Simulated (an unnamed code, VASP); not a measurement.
One calculation of NbTe8Mo3, two programs

```xyz
12
Lattice="3.5508 0.0000 0.0000 -1.7754 3.0751 0.0000 0.0000 0.0000 31.4165" Properties=species:S:1:pos:R:3 pbc="T T T"
Nb    0.0000    0.0000    0.0000
Te    1.7754    1.0250    6.1257
Te    1.7754    1.0250   13.8679
Te    1.7754    1.0250   21.6099
Te    1.7754    1.0250   29.5076
Te    0.0000    2.0501    1.9089
Te    0.0000    2.0501    9.8067
Te    0.0000    2.0501   17.5487
Te    0.0000    2.0501   25.2909
Mo    0.0000    0.0000    7.9666
Mo    0.0000    0.0000   15.7083
Mo    0.0000    0.0000   23.4500
```

Alike in both runs: functional PBE; k mesh 12 × 12 × 2; occupations gaussian, width 0.1 eV; no spin polarisation.

The unnamed code relaxed the structure, and its values are those at the end. VASP's run is a single point on that final structure, the one shown.

|  | VASP | unnamed code |
| --- | --- | --- |
| version | VASP 6.6.1 | unnamed code |
| potentials or method | VASP PAW PBE potentials, release 64 (Nb_sv, Te, Mo_sv) | scalar-relativistic, plane waves, PAW |
| plane-wave cutoff (eV) | 520 | 420 |
| valence electrons in the cell | 103 | 183 |

|  | VASP | unnamed code | unnamed code less VASP |
| --- | --- | --- | --- |
| gap on the k mesh at the Fermi level (eV) | none | none | - |
| pressure (GPa) | 0.0 | 0.0 | +0.02 |
| rms of the force components (eV/Å) | 0.004 | 0.001 | -0.0034 |

A gap of «none» marks a metal or a gap that the smearing closes. VASP's potentials hold 103 valence electrons a cell and the unnamed code's 183, so a difference there can come from the potentials and not from the codes.

Neither program's run includes spin-orbit coupling.

Time and hardware:

|  | unnamed code | VASP |
| --- | --- | --- |
| wall time | 208 s | not given |
| run on | 4 threads | 1 core |
| processor | Intel Xeon at 2.7 GHz | AMD EPYC 7R13 |
| launch command | `dft run input.yaml --threads 4 --pin off --max-ram 8192MiB --backend cpu --events-out ev --progress --plain --runs-dir out` | `mpirun -np 1 vasp_std > vasp.out` |

Each time is that of a single run on a shared host, so it is rough. The unnamed code's time covers its whole relaxation, of 7 steps. The unnamed code was a development build.
